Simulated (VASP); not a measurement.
Set up this calculation in VASP 6.6.1, as the native input.

```
Task                   : single point
Functional             : RPBE
Dispersion             : D3(BJ)
Potentials or basis    : VASP PAW PBE potentials, release 64 (In_d, Se)
Cutoff                 : 520 eV
k mesh                 : 8 × 8 × 8
Occupations            : fermi-dirac, width 0.05 eV
Spin                   : no spin polarisation
Dipole correction      : no
Further INCAR settings : ALGO = Normal; EDIFF = 1e-06; NBANDS = 27
```

The structure of InSe lies in POSCAR:

```
InSe
1.0
    2.0132454191      1.1623477847      8.4958956687
   -2.0132454191      1.1623477847      8.4958956687
    0.0000000000     -2.3246955694      8.4958956687
In Se
2 2
Direct
    0.8886000000      0.8886000000      0.8886000000
    0.0000000000      0.0000000000      0.0000000000
    0.1719000000      0.1719000000      0.1719000000
    0.3835000000      0.3835000000      0.3835000000
```

The input as run:

INCAR

```
SYSTEM = InSe
ALGO     = Normal         ! electronic algorithm
EDIFF    = 1E-6           ! SCF threshold, eV
ENCUT    = 520            ! plane-wave cutoff, eV
GGA      = RP             ! functional
ISIF     = 2              ! what is computed and relaxed
ISMEAR   = -1             ! smearing method
IVDW     = 12             ! dispersion correction
LASPH    = .TRUE.         ! aspherical terms in the spheres
LCHARG   = .FALSE.        ! write CHGCAR
LREAL    = .FALSE.        ! projectors in reciprocal space
LWAVE    = .FALSE.        ! write WAVECAR
NBANDS   = 27             ! bands
NELM     = 80             ! most SCF steps
PREC     = Accurate       ! precision mode
SIGMA    = 0.05           ! smearing width, eV
```

KPOINTS

```
k-points
0
G
  8 8 8
  0 0 0
```

Potentials or basis: VASP PAW PBE potentials, release 64 (In_d, Se).

Command:

```bash
$ cat potpaw_PBE.64/In_d/POTCAR potpaw_PBE.64/Se/POTCAR > POTCAR
$ mpirun -np 1 vasp_std > vasp.out
```

It gave:

```
Pressure                   : -5.2 GPa
Largest force              : 0.313 eV/Å
Band gap on the k mesh     : 0.51 eV
Dispersion energy per atom : -1.335 eV
```

Caveat: the cell stands under tension; the dispersion term is far too large for a dense solid, which distorts pressure and volume; the PAW data sets were made with another functional, which shifts forces and pressure a little; spin-orbit coupling is left out, which moves the levels of the heavy elements.

Run time: 12 min on 1 thread of AMD EPYC 9R45 96-Core Processor (Zen 5) (shared host), peak memory 0.7 GiB.
